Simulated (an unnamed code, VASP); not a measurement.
# Two plane-wave programs on TiAl3N4

```
Ti Al N
1.0
    -2.06916    2.06916    4.13459
     2.06916   -2.06916    4.13459
     2.06916    2.06916   -4.13459
Ti Al N
1 3 4
Direct
  0.00000 0.00000 0.00000
  0.50000 0.50000 0.00000
  0.75000 0.25000 0.50000
  0.25000 0.75000 0.50000
  0.74054 0.74054 0.00000
  0.25946 0.25946 0.00000
  0.50000 0.00000 0.50000
  0.00000 0.50000 0.50000
```

Alike in both runs: functional PBE; k mesh 6 × 6 × 6; occupations gaussian, width 0.1 eV; collinear spin.

The unnamed code relaxed the structure, and its values are those at the end. VASP's run is a single point on that final structure, the one shown.

|  | VASP | unnamed code |
| --- | --- | --- |
| version | VASP 6.6.1 | unnamed code |
| potentials or method | VASP PAW PBE potentials, release 64 (Ti_sv, Al, N), cutoff 600 eV | scalar-relativistic, plane waves, PAW |
| valence electrons in the cell | 41 | 41 |

|  | VASP | unnamed code | unnamed code less VASP |
| --- | --- | --- | --- |
| gap on the k mesh at the Fermi level (eV) | none | none | - |
| pressure (GPa) | -0.2 | 0.0 | +0.19 |
| rms of the force components (eV/Å) | 0.005 | 0.000 | -0.0052 |
| net moment per atom (μB) | 0.06 | 0.06 | 0.000 |
| size of the moment on the site where the two differ most (μB) | 0.34 | 0.26 | -0.075 |

Site moments also hang on the region over which each program counts them. A gap of «none» marks a metal or a gap that the smearing closes.

Cost of the runs:

|  | unnamed code | VASP |
| --- | --- | --- |
| wall time | 43 s | not given |
| run on | 1 thread | 1 core |
| processor | AMD EPYC 9R45 (Zen 5) | Intel Xeon 6975P-C |
| launch command | `dft run input.yaml --threads 1 --pin off --max-ram 2560MiB --backend cpu --events-out ev --progress --plain --runs-dir out` | `mpirun -np 1 vasp_std > vasp.out` |

Each run was timed once on a host shared with other jobs, which can slow it. The unnamed code's time covers its whole relaxation, of 9 steps. The unnamed code was a development build.
